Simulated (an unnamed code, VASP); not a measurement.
# One calculation of GaN, two programs

Contents of POSCAR:

```
GaN
1.0
    0.0000000000      2.1717706913      2.1717706913
    2.1717706913      0.0000000000      2.1717706913
    2.1717706913      2.1717706913      0.0000000000
Ga N
1 1
Direct
    0.0000000000      0.0000000000      0.0000000000
    0.5000000000      0.5000000000      0.5000000000
```

Contents of INCAR.step1:

```
SYSTEM = GaN
PREC = Accurate ; ENCUT = 520
EDIFF = 1E-5 ; ISMEAR = -1
SIGMA = 0.02 ; LREAL = .FALSE.
LASPH = .TRUE. ; NELM = 100
ALGO = Normal ; ISIF = 2
LWAVE = .TRUE. ; LCHARG = .FALSE.
NBANDS = 16 ; GGA = PE
KPAR = 4
```

The input INCAR.step2:

```
SYSTEM = GaN
PREC = Accurate ; ENCUT = 520
EDIFF = 1E-6 ; ISMEAR = -1
SIGMA = 0.02 ; LREAL = .FALSE.
LASPH = .TRUE. ; NELM = 100
ALGO = Normal ; ISIF = 2
LWAVE = .FALSE. ; LCHARG = .FALSE.
GGA = PE ; LHFCALC = .TRUE.
HFSCREEN = 0.2079 ; PRECFOCK = Normal
NBANDS = 16 ; ISTART = 1
KPAR = 4
```

The input KPOINTS:

```
regular mesh
0
G
  8 8 8
  0 0 0
```

Input for the unnamed code:

```yaml
crystal:
  lattice:
    - [0.0, 2.1717706913, 2.1717706913]
    - [2.1717706913, 0.0, 2.1717706913]
    - [2.1717706913, 2.1717706913, 0.0]
  atoms:
    - { symbol: Ga, position: [0.0, 0.0, 0.0] }
    - { symbol: "N", position: [0.5, 0.5, 0.5] }
kpoints:
  mp_grid: { grid: [8, 8, 8] }
  band_path:
    path:
      - [0.0, 0.0, 0.0]
      - [0.5, 0.0, 0.5]
      - [0.625, 0.25, 0.625]
      - [0.375, 0.375, 0.75]
      - [0.5, 0.5, 0.5]
      - [0.5, 0.25, 0.75]
      - [0.0, 0.174479, -0.174479]
      - [0.0, 0.5, 0.5]
    npoints: 1
hamiltonian:
  xc: hse06
scf:
  occupations: { method: fermi_dirac, width: 0.02 }
  n_extra_bands: 4
output:
  forces: true
  stress: true
  eigenvalues: true
  write_density: true
  write_potential: true
  elf: true
  volumetric_format: npy
```

Change from the starting cell: hydrostatic strain +3.0%.

Alike in both runs: task single point; functional HSE06; k mesh 8 × 8 × 8; occupations fermi-dirac, width 0.02 eV; no spin polarisation.

```csv
,VASP,unnamed code
version,VASP 6.6.1,unnamed code
potentials or method,"VASP PAW PBE potentials, release 64 (Ga_d, N)","plane waves, PAW"
plane-wave cutoff (eV),520,420
valence electrons in the cell,18,18
```

VASP gave:

- gap on the k mesh at the Fermi level (eV): 1.28
- pressure (GPa): -18.3

Task: Estimate the unnamed code's values.

Result: gap on the k mesh at the Fermi level (eV): 1.29; pressure (GPa): -19.2.

The unnamed code's warnings: stress exchange threshold loose, stress scf threshold loose.

How long it took:

- unnamed code: 27 s of wall time on 1 NVIDIA H100 GPU, with 2 threads of an AMD EPYC 7R13 (Zen 3).

Each time is that of a single run on a shared host, so it is rough. A run may also have computed things that aren't shown. The unnamed code was a development build. These times show the scale of the cost.
